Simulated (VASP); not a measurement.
# Ge in VASP: a series of runs

Runs on Ge. Level: PBE. Tasks: electric field gradients.

Program: VASP 6.6.1. These are calculated values, not measurements. Logs are shortened: lines on timing, memory, paths and dates and some standing lists are left out, and cuts for length are marked.

### 1 The cell of the first run

Symmetry: Pm-3m, No. 221, cubic system. The conventional cell has a = 2.712 Å, b = 2.712 Å, c = 2.712 Å, α = 90.00°, β = 90.00°, γ = 90.00°. Ge (site symmetry m-3m) has 6 Ge at 2.71 Å within 3.6 Å.

### 2 Electric field gradients, PBE

Input file INCAR:

```
SYSTEM = Ge
PREC = Accurate
ENCUT = 520
EDIFF = 1E-8
ISMEAR = -1
SIGMA = 0.05
LREAL = .FALSE.
LASPH = .TRUE.
NELM = 80
ALGO = Normal
ISIF = 2
LWAVE = .FALSE.
LCHARG = .FALSE.
GGA = PE
LEFG = .TRUE.
NBANDS = 13
```

Input file KPOINTS:

```
Automatic mesh
0
G
  13 13 13
  0 0 0
```

Input file POSCAR:

```
Ge
1.0
    2.7120740316      0.0000000000      0.0000000000
    0.0000000000      2.7120740316      0.0000000000
    0.0000000000      0.0000000000      2.7120740316
Ge
1
Direct
    0.0000000000      0.0000000000      0.0000000000
```

Potentials or basis: VASP PAW PBE potentials, release 64 (Ge_d).

Command:

```
$ cat potpaw_PBE.64/Ge_d/POTCAR > POTCAR
$ mpirun -np 1 vasp_std > vasp.out
```

OUTCAR:

```text
SYSTEM = Ge
   PREC = Accurate
   ENCUT = 520
   EDIFF = 1E-8
   ISMEAR = -1
   LREAL = .FALSE.
   LASPH = .TRUE.
   NELM = 80
   ISIF = 2
   GGA = PE

 ion  position               nearest neighbor table
   1  0.000  0.000  0.000-

  LATTYP: Found a simple cubic cell.
 ALAT       =     2.7120740316

  Lattice vectors:

 A1 = (   2.7120740316,   0.0000000000,   0.0000000000)
 A2 = (   0.0000000000,   2.7120740316,   0.0000000000)
 A3 = (   0.0000000000,   0.0000000000,   2.7120740316)

Analysis of symmetry for initial positions (statically):
=====================================================================
 Subroutine PRICEL returns:
 Original cell was already a primitive cell.

 Routine SETGRP: Setting up the symmetry group for a
 simple cubic supercell.

 Subroutine GETGRP returns: Found 48 space group operations
 (whereof 48 operations were pure point group operations)
 out of a pool of 48 trial point group operations.

The static configuration has the point symmetry O_h .

Analysis of symmetry for dynamics (positions and initial velocities):
=====================================================================
 Subroutine PRICEL returns:
 Original cell was already a primitive cell.

 Routine SETGRP: Setting up the symmetry group for a
 simple cubic supercell.

 Subroutine GETGRP returns: Found 48 space group operations
 (whereof 48 operations were pure point group operations)
 out of a pool of 48 trial point group operations.

The dynamic configuration has the point symmetry O_h .

 Subroutine INISYM returns: Found 48 space group operations
 (whereof 48 operations are pure point group operations),
 and found     1 'primitive' translations

----------------------------------------------------------------------------------------

                                     Primitive cell

  volume of cell :      19.9482

  direct lattice vectors                    reciprocal lattice vectors
     2.712074032  0.000000000  0.000000000     0.368721498  0.000000000  0.000000000
     0.000000000  2.712074032  0.000000000     0.000000000  0.368721498  0.000000000
     0.000000000  0.000000000  2.712074032     0.000000000  0.000000000  0.368721498

  length of vectors
     2.712074032  2.712074032  2.712074032     0.368721498  0.368721498  0.368721498

[... 119 lines left out ...]
  ext. energy  EPLUGINS =         0.00000000
  ---------------------------------------------------
  free energy    TOTEN  =        -4.28011746 eV

  energy without entropy =       -4.27565441  energy(sigma->0) =       -4.27788594

 E-fermi :   5.9659     XC(G=0): -10.8983

 val. band max:        5.9409776573   @ k =   0.4615   0.4615   0.3846
 cond. band min:       5.9673809257   @ k =   0.2308   0.0000   0.0000
 fundamental gap:      0.0264032684
 Fermi energy:         5.9658534815

 k-point     1 :       0.0000    0.0000    0.0000
  band No.  band energies     occupation
      1     -18.7619      2.00000
      2     -18.7619      2.00000
      3     -18.5200      2.00000
      4     -18.5200      2.00000
      5     -18.5200      2.00000
      6      -6.8148      2.00000
      7      12.4799      0.00000
      8      12.4799      0.00000
      9      12.4799      0.00000
     10      15.9165      0.00000
     11      15.9165      0.00000
     12      18.3207      0.00000
     13      34.4832      0.00000
[... 354 lines left out ...]
  band No.  band energies     occupation
      1     -18.6811      2.00000
      2     -18.6347      2.00000
      3     -18.5702      2.00000
      4     -18.5568      2.00000
      5     -18.5200      2.00000
      6      -2.2859      2.00000
      7       3.5127      2.00000
      8       6.3377      0.00118
      9      13.1287      0.00000
     10      16.3714      0.00000
     11      21.2419      0.00000
     12      24.8737      0.00000
     13      25.4237      0.00000

 [... further k-points ...]
[... 5 lines left out ...]
  --------------------------------------------------------------------------------------
  -------------------------------------------------------------------------------------
  Total        0.0052112      0.0052112      0.0052112     -0.0000000     -0.0000000     -0.0000000
  in kB        0.4185456      0.4185456      0.4185456     -0.0000000     -0.0000000     -0.0000000
  external PRESSURE =       0.4185456 kB  Pullay stress =       0.0000000 kB

 VOLUME and BASIS-vectors are now :
 -----------------------------------------------------------------------------
  energy-cutoff  :      520.00
  volume of cell :       19.95
      direct lattice vectors                 reciprocal lattice vectors
     2.712074032  0.000000000  0.000000000     0.368721498  0.000000000  0.000000000
     0.000000000  2.712074032  0.000000000     0.000000000  0.368721498  0.000000000
     0.000000000  0.000000000  2.712074032     0.000000000  0.000000000  0.368721498

 POSITION                                       TOTAL-FORCE (eV/Angst)
 -----------------------------------------------------------------------------------
      0.00000      0.00000      0.00000         0.000000      0.000000      0.000000
 -----------------------------------------------------------------------------------
    total drift:                                0.000000      0.000000      0.000000

  FREE ENERGIE OF THE ION-ELECTRON SYSTEM (eV)
  ---------------------------------------------------
  free  energy   TOTEN  =        -4.2801174615 eV

  energy  without entropy=       -4.2756544141  energy(sigma->0) =       -4.27788594

 Electric field gradients (V/A^2)
---------------------------------------------------------------------
 ion       V_xx      V_yy      V_zz      V_xy      V_xz      V_yz
---------------------------------------------------------------------
   1      -0.000    -0.000     0.000    -0.000    -0.000    -0.000
---------------------------------------------------------------------

 Electric field gradients after diagonalization (V/A^2)
 (convention: |V_zz| > |V_xx| > |V_yy|)
----------------------------------------------------------------------
 ion       V_xx      V_yy      V_zz     asymmetry (V_yy - V_xx)/ V_zz
----------------------------------------------------------------------
   1      -0.000     0.000    -0.000      -0.452
----------------------------------------------------------------------

           NMR quadrupolar parameters

 Cq : quadrupolar parameter    Cq=e*Q*V_zz/h
 eta: asymmetry parameters     (V_yy - V_xx)/ V_zz
 Q  : nuclear electric quadrupole moment in mb (millibarn)
----------------------------------------------------------------------
 ion       Cq(MHz)       eta       Q (mb)
----------------------------------------------------------------------
   1      -0.000      -0.452       1.000
----------------------------------------------------------------------
```

OSZICAR:

```text
N       E                     dE             d eps       ncg     rms          rms(c)
DAV:   1     0.621426903410E+02    0.62143E+02   -0.72384E+03  2349   0.289E+03
DAV:   2     0.160544500585E+01   -0.60537E+02   -0.57880E+02  2329   0.412E+02
DAV:   3    -0.419826101091E+01   -0.58037E+01   -0.57620E+01  2472   0.736E+01
DAV:   4    -0.428245140799E+01   -0.84190E-01   -0.84175E-01  2469   0.955E+00
DAV:   5    -0.428331194575E+01   -0.86054E-03   -0.86053E-03  2592   0.107E+00    0.137E+00
DAV:   6    -0.428035832290E+01    0.29536E-02   -0.58074E-03  2699   0.171E+00    0.791E-01
DAV:   7    -0.428010992312E+01    0.24840E-03   -0.44408E-03  2664   0.124E+00    0.772E-02
DAV:   8    -0.428012137117E+01   -0.11448E-04   -0.71557E-04  2619   0.612E-01    0.323E-02
DAV:   9    -0.428011775898E+01    0.36122E-05   -0.29009E-05  2733   0.113E-01    0.630E-03
DAV:  10    -0.428011768672E+01    0.72263E-07   -0.91391E-07  2419   0.105E-02    0.124E-03
DAV:  11    -0.428011746939E+01    0.21733E-06   -0.12885E-07  2509   0.383E-03    0.147E-04
DAV:  12    -0.428011746148E+01    0.79131E-08   -0.14208E-09  1822   0.668E-04
   1 F= -.42801175E+01 E0= -.42778859E+01  d E =-.446305E-02
```

It took 27 s on 1 thread of Intel Xeon 8259CL, shared host; peak memory 0.13 GiB.

Results:

```yaml
Free_energy: -4.2801 eV
Pressure: 0.0 GPa
Band_gap_on_the_k_mesh: zero (band 7 reaches 12.48 eV, above the bottom of band 8 at 3.65 eV)
```

Caveat: without QUAD_EFG the Cq values of the log hold for a quadrupole moment of 1 mb, not for the nuclei.

### 3 Electric field gradients, PBE

Input file INCAR:

```
  ALGO = Normal
  EDIFF = 1E-8
  ENCUT = 520
  GGA = PE
  ISIF = 2
  ISMEAR = -1
  LASPH = T
  LCHARG = F
  LEFG = T
  LREAL = F
  LWAVE = F
  NBANDS = 13
  NELM = 60
  PREC = Accurate
  SIGMA = 0.05
```

Input file KPOINTS:

```
k-points
0
Gamma
  13 13 13
```

POSCAR is that of step 2.

Potentials or basis: VASP PAW PBE potentials, release 64 (Ge_d).

Command:

```
$ cat potpaw_PBE.64/Ge_d/POTCAR > POTCAR
$ mpirun -np 1 vasp_std > vasp.out
```

OUTCAR:

```text
EDIFF = 1E-8
   ENCUT = 520
   GGA = PE
   ISIF = 2
   ISMEAR = -1
   LASPH = T
   LREAL = F
   NELM = 60
   PREC = Accurate

 ion  position               nearest neighbor table
   1  0.000  0.000  0.000-

  LATTYP: Found a simple cubic cell.
 ALAT       =     2.7120740316

  Lattice vectors:

 A1 = (   2.7120740316,   0.0000000000,   0.0000000000)
 A2 = (   0.0000000000,   2.7120740316,   0.0000000000)
 A3 = (   0.0000000000,   0.0000000000,   2.7120740316)

Analysis of symmetry for initial positions (statically):
=====================================================================
 Subroutine PRICEL returns:
 Original cell was already a primitive cell.

 Routine SETGRP: Setting up the symmetry group for a
 simple cubic supercell.

 Subroutine GETGRP returns: Found 48 space group operations
 (whereof 48 operations were pure point group operations)
 out of a pool of 48 trial point group operations.

The static configuration has the point symmetry O_h .

Analysis of symmetry for dynamics (positions and initial velocities):
=====================================================================
 Subroutine PRICEL returns:
 Original cell was already a primitive cell.

 Routine SETGRP: Setting up the symmetry group for a
 simple cubic supercell.

 Subroutine GETGRP returns: Found 48 space group operations
 (whereof 48 operations were pure point group operations)
 out of a pool of 48 trial point group operations.

The dynamic configuration has the point symmetry O_h .

 Subroutine INISYM returns: Found 48 space group operations
 (whereof 48 operations are pure point group operations),
 and found     1 'primitive' translations

----------------------------------------------------------------------------------------

                                     Primitive cell

  volume of cell :      19.9482

  direct lattice vectors                    reciprocal lattice vectors
     2.712074032  0.000000000  0.000000000     0.368721498  0.000000000  0.000000000
     0.000000000  2.712074032  0.000000000     0.000000000  0.368721498  0.000000000
     0.000000000  0.000000000  2.712074032     0.000000000  0.000000000  0.368721498

  length of vectors
     2.712074032  2.712074032  2.712074032     0.368721498  0.368721498  0.368721498

  position of ions in fractional coordinates (direct lattice)
     0.000000000  0.000000000  0.000000000

  ion indices of the primitive-cell ions
   primitive index   ion index
                 1           1

----------------------------------------------------------------------------------------

 KPOINTS: k-points

Automatic generation of k-mesh.
 Grid dimensions read from file:
 generate k-points for:   13   13   13

 Generating k-lattice:

  Cartesian coordinates                     Fractional coordinates (reciprocal lattice)
     0.028363192  0.000000000  0.000000000     0.076923077  0.000000000  0.000000000
     0.000000000  0.028363192  0.000000000     0.000000000  0.076923077  0.000000000
     0.000000000  0.000000000  0.028363192     0.000000000  0.000000000  0.076923077

[... 65 lines left out ...]
   TEBEG  =    0.0;   TEEND  =   0.0 temperature during run
   PSTRESS=    0.0 pullay stress
   NELECT =      14.0000    total number of electrons
   NUPDOWN=      -1.0000    fix difference up-down
   EMIN   =  10.00;   EMAX   =-10.00  energy-range for DOS
   EFERMI =   0.00;   METHOD = LEGACY
   ISMEAR =    -1;   SIGMA  =   0.05  broadening in eV -4-tet -1-fermi 0-gaus
   EFERMI_NEDOS =   21; number of points for ismear=-14 and -15
   IALGO  =     38    algorithm
   IMIX   =      4    mixing-type and parameters
     AMIX     =   0.40;   BMIX     =  1.00
     AMIX_MAG =   1.60;   BMIX_MAG =  1.00
  volume/ion in A,a.u.               =      19.95       134.62
  Fermi-wavevector in a.u.,A,eV,Ry     =   1.454842  2.749254 28.797637  2.116567
  Thomas-Fermi vector in A             =   2.571946
   LORBIT       =      0    0 simple, 1 ext, 2 COOP (PROOUT), +10 PAW based schemes
   GGA     = PE    functional components
   LHFCALC =     F    Hartree Fock is set to
   AEXX    =    0.0000 exact exchange contribution
   IVDW    =     0    specifies the selected vdW correction
   LEPSILON=     F    determine dielectric tensor
   LRPA    =     F    only Hartree local field effects (RPA)
 non-spin polarized calculation
  energy-cutoff  :      520.00
  volume of cell :       19.95
 maximum number of plane-waves:       552
   NGX = 11   NGY = 11   NGZ = 11

 number of electron      13.9999970 magnetization

 Free energy of the ion-electron system (eV)
  ---------------------------------------------------
  ext. energy  EPLUGINS =         0.00000000
  ---------------------------------------------------
  free energy    TOTEN  =        -4.28011746 eV

  energy without entropy =       -4.27565441  energy(sigma->0) =       -4.27788594

 E-fermi :   5.9659     XC(G=0): -10.8983

 val. band max:        5.9409776573   @ k =   0.4615   0.4615   0.3846
 cond. band min:       5.9673809257   @ k =   0.2308   0.0000   0.0000
 fundamental gap:      0.0264032684
 Fermi energy:         5.9658534815

 k-point     1 :       0.0000    0.0000    0.0000
  band No.  band energies     occupation
      1     -18.7619      2.00000
      2     -18.7619      2.00000
      3     -18.5200      2.00000
      4     -18.5200      2.00000
      5     -18.5200      2.00000
      6      -6.8148      2.00000
      7      12.4799      0.00000
      8      12.4799      0.00000
      9      12.4799      0.00000
     10      15.9165      0.00000
     11      15.9165      0.00000
     12      18.3207      0.00000
     13      34.4832      0.00000
[... 354 lines left out ...]
  band No.  band energies     occupation
      1     -18.6811      2.00000
      2     -18.6347      2.00000
      3     -18.5702      2.00000
      4     -18.5568      2.00000
      5     -18.5200      2.00000
      6      -2.2859      2.00000
      7       3.5127      2.00000
      8       6.3377      0.00118
      9      13.1287      0.00000
     10      16.3714      0.00000
     11      21.2419      0.00000
     12      24.8737      0.00000
     13      25.4237      0.00000

 [... further k-points ...]
[... 5 lines left out ...]
  --------------------------------------------------------------------------------------
  -------------------------------------------------------------------------------------
  Total        0.0052112      0.0052112      0.0052112     -0.0000000     -0.0000000     -0.0000000
  in kB        0.4185456      0.4185456      0.4185456     -0.0000000     -0.0000000     -0.0000000
  external PRESSURE =       0.4185456 kB  Pullay stress =       0.0000000 kB

 VOLUME and BASIS-vectors are now :
 -----------------------------------------------------------------------------
  energy-cutoff  :      520.00
  volume of cell :       19.95
      direct lattice vectors                 reciprocal lattice vectors
     2.712074032  0.000000000  0.000000000     0.368721498  0.000000000  0.000000000
     0.000000000  2.712074032  0.000000000     0.000000000  0.368721498  0.000000000
     0.000000000  0.000000000  2.712074032     0.000000000  0.000000000  0.368721498

 POSITION                                       TOTAL-FORCE (eV/Angst)
 -----------------------------------------------------------------------------------
      0.00000      0.00000      0.00000         0.000000      0.000000      0.000000
 -----------------------------------------------------------------------------------
    total drift:                                0.000000      0.000000      0.000000

  FREE ENERGIE OF THE ION-ELECTRON SYSTEM (eV)
  ---------------------------------------------------
  free  energy   TOTEN  =        -4.2801174615 eV

  energy  without entropy=       -4.2756544141  energy(sigma->0) =       -4.27788594

 Electric field gradients (V/A^2)
---------------------------------------------------------------------
 ion       V_xx      V_yy      V_zz      V_xy      V_xz      V_yz
---------------------------------------------------------------------
   1      -0.000    -0.000     0.000    -0.000    -0.000    -0.000
---------------------------------------------------------------------

 Electric field gradients after diagonalization (V/A^2)
 (convention: |V_zz| > |V_xx| > |V_yy|)
----------------------------------------------------------------------
 ion       V_xx      V_yy      V_zz     asymmetry (V_yy - V_xx)/ V_zz
----------------------------------------------------------------------
   1      -0.000     0.000    -0.000      -0.452
----------------------------------------------------------------------

           NMR quadrupolar parameters

 Cq : quadrupolar parameter    Cq=e*Q*V_zz/h
 eta: asymmetry parameters     (V_yy - V_xx)/ V_zz
 Q  : nuclear electric quadrupole moment in mb (millibarn)
----------------------------------------------------------------------
 ion       Cq(MHz)       eta       Q (mb)
----------------------------------------------------------------------
   1      -0.000      -0.452       1.000
----------------------------------------------------------------------
```

OSZICAR:

```text
N       E                     dE             d eps       ncg     rms          rms(c)
DAV:   1     0.621426903410E+02    0.62143E+02   -0.72384E+03  2349   0.289E+03
DAV:   2     0.160544500585E+01   -0.60537E+02   -0.57880E+02  2329   0.412E+02
DAV:   3    -0.419826101091E+01   -0.58037E+01   -0.57620E+01  2472   0.736E+01
DAV:   4    -0.428245140799E+01   -0.84190E-01   -0.84175E-01  2469   0.955E+00
DAV:   5    -0.428331194575E+01   -0.86054E-03   -0.86053E-03  2592   0.107E+00    0.137E+00
DAV:   6    -0.428035832290E+01    0.29536E-02   -0.58074E-03  2699   0.171E+00    0.791E-01
DAV:   7    -0.428010992312E+01    0.24840E-03   -0.44408E-03  2664   0.124E+00    0.772E-02
DAV:   8    -0.428012137117E+01   -0.11448E-04   -0.71557E-04  2619   0.612E-01    0.323E-02
DAV:   9    -0.428011775898E+01    0.36122E-05   -0.29009E-05  2733   0.113E-01    0.630E-03
DAV:  10    -0.428011768672E+01    0.72263E-07   -0.91391E-07  2419   0.105E-02    0.124E-03
DAV:  11    -0.428011746939E+01    0.21733E-06   -0.12885E-07  2509   0.383E-03    0.147E-04
DAV:  12    -0.428011746148E+01    0.79131E-08   -0.14208E-09  1822   0.668E-04
   1 F= -.42801175E+01 E0= -.42778859E+01  d E =-.446305E-02
```

It took 26 s on 1 thread of Intel Xeon 8259CL, shared host; peak memory 0.13 GiB.

What came out:

```
Free energy            : -4.2801 eV
Pressure               : 0.0 GPa
Band gap on the k mesh : zero (band 7 reaches 12.48 eV, above the bottom of band 8 at 3.65 eV)
```

Caveat: without QUAD_EFG the Cq values of the log hold for a quadrupole moment of 1 mb, not for the nuclei.

[end of part 1 of 2]
